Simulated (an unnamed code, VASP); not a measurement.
## Two plane-wave programs on InP3

```xyz
16
Lattice="3.7150 -2.1448 -3.2794 0.0000 4.2897 -3.2794 7.4300 4.2897 6.5588" Properties=species:S:1:pos:R:3 pbc="T T T"
In    3.7150    2.1448   -3.8702
In    7.4300    4.2897   -0.5908
In    3.7150    2.1448    0.5908
In    7.4300    4.2897    3.8702
P     5.7713    0.9576   -0.5555
P     9.4863    3.1025    2.7239
P     3.7150    4.5193   -0.5555
P     7.4300    6.6641    2.7239
P     1.6587    0.9576   -0.5555
P     5.3737    3.1025    2.7239
P     1.6587    3.3321   -2.7239
P     5.3737    5.4769    0.5555
P     5.7713    3.3321   -2.7239
P     9.4863    5.4769    0.5555
P     3.7150   -0.2296   -2.7239
P     7.4300    1.9153    0.5555
```

Alike in both runs: task single point; functional PBEsol; k mesh 7 × 7 × 4; occupations gaussian, width 0.15 eV; no spin polarisation.

|  | VASP | unnamed code |
| --- | --- | --- |
| version | VASP 6.6.1 | unnamed code |
| potentials or method | VASP PAW PBE potentials, release 64 (In_d, P), cutoff 500 eV | scalar-relativistic, plane waves, PAW |
| valence electrons in the cell | 112 | 112 |

```csv
,VASP,unnamed code,unnamed code less VASP
gap on the k mesh at the Fermi level (eV),none,none,-
pressure (GPa),-0.1,-0.1,+0.02
"traceless stress, the component that is largest in VASP (GPa)",-0.13,-0.15,-0.028
rms of the force components (eV/Å),0.037,0.033,-0.0045
```

VASP's potentials were made for PBE, not for PBEsol. Atom by atom the forces differ by 0.012 eV/Å (rms over components). A gap of «none» marks a metal or a gap that the smearing closes.

Time and hardware:

|  | VASP | unnamed code |
| --- | --- | --- |
| wall time | not given | 28 s |
| run on | 1 core | 2 threads |
| processor | Intel Xeon 6975P-C (Granite Rapids) | Intel Xeon 6975P-C (Granite Rapids) |
| launch command | `mpirun -np 1 vasp_std > vasp.out` | `dft run input.yaml --threads 2 --pin off --max-ram 5120MiB --backend cpu --events-out ev --progress --plain --runs-dir out` |

Each run was timed once on a shared host, so it is rough. A time includes anything else that the run computed. The unnamed code was a development build.
